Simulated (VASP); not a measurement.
Set up this calculation in VASP 6.6.1, as the native input.

```yaml
Task: single point
Functional: PBE
Potentials_or_basis: VASP PAW PBE potentials, release 64 (Sr_sv, Ti_sv, O)
Cutoff: 600 eV
k_mesh: 4 × 4 × 4
Occupations: gaussian, width 0.1 eV
Spin: no spin polarisation
Dipole_correction: no
Further_INCAR_settings: ALGO = Normal; EDIFF = 1e-06; NBANDS = 28
```

The structure of SrTiO3 lies in POSCAR:

```
SrTiO3
1.0
    3.9341258812      0.0000000000      0.0000000000
    0.0000000000      3.9341258812      0.0000000000
    0.0000000000      0.0000000000      3.9341258812
Sr Ti O
1 1 3
Direct
    0.0000000000      0.0000000000      0.0000000000
    0.5000000000      0.5000000000      0.5000000000
    0.5000000000      0.0000000000      0.5000000000
    0.5000000000      0.5000000000      0.0000000000
    0.0000000000      0.5000000000      0.5000000000
```

One way to write it, as run:

INCAR

```
ALGO = Normal
EDIFF = 1E-6
ENCUT = 600
GGA = PE
GGA_COMPAT = F
ISIF = 2
ISMEAR = 0
LASPH = T
LCHARG = F
LREAL = F
LWAVE = F
NBANDS = 28
NELM = 120
PREC = Accurate
SIGMA = 0.1
```

KPOINTS

```
k-points
0
Gamma
  4 4 4
```

Potentials or basis: VASP PAW PBE potentials, release 64 (Sr_sv, Ti_sv, O).

Command:

```bash
$ cat potpaw_PBE.64/Sr_sv/POTCAR potpaw_PBE.64/Ti_sv/POTCAR potpaw_PBE.64/O/POTCAR > POTCAR
$ mpirun -np 1 vasp_std > vasp.out
```

Results of the run:

```json
{"Pressure": "0.8 GPa", "Band gap on the k mesh": "1.80 eV (least direct gap 2.16 eV)"}
```

Wall time 24 s on 1 thread of Intel Xeon 8481C (shared host), peak memory 0.18 GiB.
